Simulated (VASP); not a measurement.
A run of VASP 6.6.1 is set up as follows.

INCAR

```
SYSTEM = ErAlS2
PREC = Accurate
ENCUT = 500
EDIFF = 1E-6
ISMEAR = 0
SIGMA = 0.1
LREAL = .False.
LASPH = .True.
NELM = 200
ALGO = Normal
ISIF = 2
LWAVE = .False.
LCHARG = .True.
GGA = PE
LELF = .True.
LVHAR = .True.
NBANDS = 20
GGA_COMPAT = .False.
LMAXMIX = 6
```

File KPOINTS:

```
regular mesh
0
Gamma
  6 6 2
  0 0 0
```

File POSCAR:

```
ErAlS2
1.0
    3.9043874234      0.0000000000      0.0000000000
   -1.9521937117      3.3812986949      0.0000000000
    0.0000000000      0.0000000000      9.2395760339
Er Al S
1 1 2
Direct
    0.0000000000      0.0000000000      0.5000000000
    0.0000000000      0.0000000000      0.0000000000
    0.0000000000      0.0000000000      0.2261469516
    0.0000000000      0.0000000000      0.7738530484
```

Potentials or basis: VASP PAW PBE potentials, release 64 (Er_3, Al, S), 4f in core.

Launch:

```sh
$ cat potpaw_PBE.64/Er_3/POTCAR potpaw_PBE.64/Al/POTCAR potpaw_PBE.64/S/POTCAR > POTCAR
$ mpirun -np 1 vasp_std > vasp.out
```

Q: Predict the pressure.

A: 0.3 GPa.

Q: Predict the band gap on the k mesh.

A: Zero (bands 12 and 13 overlap by 0.99 eV).

Q: Predict the largest force.

A: 0.112 eV/Å.

Forces on the atoms (eV/Å):
```
Er   0.000  0.000  0.000
Al   0.000  0.000  0.000
S    0.000  0.000 -0.112
S    0.000  0.000  0.112
```

Caveat: spin-orbit coupling is left out, which moves the levels of the heavy elements; the 4f electrons are frozen in the core, so they carry no moment and show no levels; the run has no spin polarisation. Spin polarisation is off, so any magnetic state and its effect on volume and gap are missing.

Timing: the PBE single point behind this (4 atoms in its input) took 20 s (wall time) on one MPI rank of AMD EPYC 9R45 (Zen 5). The host was shared, so the time is rough.
